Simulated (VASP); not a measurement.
Here is a VASP 6.6.1 calculation.

INCAR

```
  PREC = Accurate
  ENCUT = 520
  EDIFF = 1E-6
  ISMEAR = 0
  SIGMA = 0.05
  LREAL = False
  LASPH = True
  NELM = 100
  ALGO = Normal
  ISIF = 2
  LWAVE = False
  LCHARG = False
  LDIPOL = True
  IDIPOL = 3
  DIPOL = 0.5 0.5 0.319
  GGA = PE
  IVDW = 12
  NBANDS = 37
```

File KPOINTS:

```
regular mesh
0
Gamma
  8 7 1
```

POSCAR

```
C5N
1.0
    3.6473242087      0.0000000000      0.0000000000
   -1.6658829526      3.9310150920      0.0000000000
    0.0000000000      0.0000000000     23.1309581756
C N
10 2
Direct
    0.5001799340      0.3333933113      0.1729284178
    0.4998200660      0.6666066887      0.1729284178
    0.5001799340      0.8333933113      0.2262110668
    0.4998200660      0.1666066887      0.2262110668
    0.5000212336      0.3353169660      0.2794744906
    0.4999787664      0.6646830340      0.2794744906
    0.5001286265      0.8366480411      0.3329734377
    0.4998713735      0.1633519589      0.3329734377
    0.4997623706      0.3544335280      0.3817809063
    0.5002376294      0.6455664720      0.3817809063
    0.7497623706      1.1044335280      0.4985075883
    0.7497623706      1.1044335280      0.5460629032
```

Potentials or basis: VASP PAW PBE potentials, release 64 (C, N).

The run is started by

```bash
$ cat potpaw_PBE.64/C/POTCAR potpaw_PBE.64/N/POTCAR > POTCAR
$ mpirun -np 1 vasp_std > vasp.out
```

Question: Estimate the largest force.

Answer: 6.771 eV/Å.

Question: Predict the band gap on the k mesh.

Answer: Zero (bands 25 and 26 overlap by 0.72 eV).

Question: Estimate the dispersion energy per atom.

Answer: -0.109 eV.

Forces in eV/Å, atoms in the order of the input:
```
C   -2.626  6.137  1.134
C    2.625 -6.137  1.134
C   -0.162  0.384 -1.174
C    0.165 -0.385 -1.174
C    0.010 -0.003  0.006
C   -0.006  0.011  0.004
C   -0.017  0.029  0.020
C    0.016 -0.043  0.035
C   -0.023  0.020 -0.035
C   -0.009 -0.011  0.010
N    0.038 -0.003 -2.113
N   -0.011  0.000  2.154
```

Caveat: the standard files for N, O and F lose accuracy on very short bonds.

The PBE+D3(BJ) single point behind this (12 atoms in its input) needed 7.1 min of wall time on one MPI rank of Intel Xeon 8481C. The host was shared with other jobs, which can slow a run.
